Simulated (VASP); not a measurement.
A run of VASP 6.6.1:

Contents of INCAR:

```
SYSTEM = AlOs
PREC = Accurate
ENCUT = 520
EDIFF = 1E-6
ISMEAR = -1
SIGMA = 0.05
LREAL = .False.
LASPH = .True.
NELM = 80
ALGO = Normal
ISIF = 2
LWAVE = .False.
LCHARG = .True.
GGA = CA
LELF = .True.
LVHAR = .True.
NBANDS = 12
```

File KPOINTS:

```
Automatic mesh
0
Gamma
  10 10 10
  0 0 0
```

The input POSCAR:

```
AlOs
1.0
    2.9979119800      0.0000000000      0.0000000000
    0.0000000000      2.9979119800      0.0000000000
    0.0000000000      0.0000000000      2.9979119800
Al Os
1 1
Direct
    0.0250000000      0.0250000000      0.0250000000
    0.4750000000      0.4750000000      0.4750000000
```

Potentials or basis: VASP PAW LDA potentials, release 64 (Al, Os).

Command:

```console
$ cat potpaw_LDA.64/Al/POTCAR potpaw_LDA.64/Os/POTCAR > POTCAR
$ mpirun -np 1 vasp_std > vasp.out
```

Hardware: 1 thread of Intel(R) Xeon(R) 6975P-C (Granite Rapids) (shared host).

Problem. Estimate the wall time of this run.

Solution. Wall time 8.7 s on 1 thread of Intel(R) Xeon(R) 6975P-C (Granite Rapids), with other jobs on the host, peak memory 0.16 GiB. Counts: scf iterations 12, k points 116.
